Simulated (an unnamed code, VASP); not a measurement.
## One calculation of FeBiO4, two programs

```xyz
6
Lattice="0.0000 3.6492 3.6492 3.6492 0.0000 3.6492 3.6492 3.6492 0.0000" Properties=species:S:1:pos:R:3 pbc="T T T"
Fe    0.0000    0.0000    0.0000
Bi    3.6492    3.6492    3.6492
O     2.7046    0.9446    2.7046
O     2.7046    2.7046    0.9446
O     0.9446    2.7046    2.7046
O     0.9446    0.9446    0.9446
```

Change from the starting cell: species swapped into the TlClO4 type (F-43m, No. 216).

Alike in both runs: functional PBE; k mesh 4 × 4 × 4; occupations gaussian, width 0.1 eV; collinear spin.

The unnamed code relaxed the structure, and its values are those at the end. VASP's run is a single point on that final structure, the one shown.

|  | VASP | unnamed code |
| --- | --- | --- |
| version | VASP 6.6.1 | unnamed code |
| potentials or method | VASP PAW PBE potentials, release 64 (Fe_sv, Bi_d, O) | scalar-relativistic, plane waves, PAW |
| plane-wave cutoff (eV) | 700 | 420 |
| valence electrons in the cell | 55 | 55 |

```csv
,VASP,unnamed code,unnamed code less VASP
gap on the k mesh at the Fermi level (eV),none,none,-
pressure (GPa),0.1,0.2,+0.12
rms of the force components (eV/Å),0.027,0.005,-0.0226
net moment per atom (μB),0.11,0.11,-0.001
size of the moment on the site where the two differ most (μB),0.53,0.47,-0.054
```

Site moments also hang on the region over which each program counts them. A gap of «none» marks a metal or a gap that the smearing closes. The functional is the same, so the differences come from potentials, cutoffs and numerics. The unnamed code's warnings: seeded moment not kept.

The k mesh is coarse, so the values compare programs but aren't converged. Neither program's run includes spin-orbit coupling.

Run times:

|  | unnamed code | VASP |
| --- | --- | --- |
| wall time | 74 s | not given |
| run on | 1 thread | 1 core |
| processor | Intel Xeon Platinum 8259CL (Skylake/Cascade Lake) | Intel Xeon Platinum 8259CL (Skylake/Cascade Lake) |
| launch command | `dft run input.yaml --threads 1 --pin off --max-ram 2560MiB --backend cpu --events-out ev --progress --plain --runs-dir out` | `mpirun -np 1 vasp_std > vasp.out` |

Each run was timed once on a shared host, so it is rough. The unnamed code's time covers its whole relaxation, of 9 steps. The unnamed code was a development build. These times show the scale of the cost.
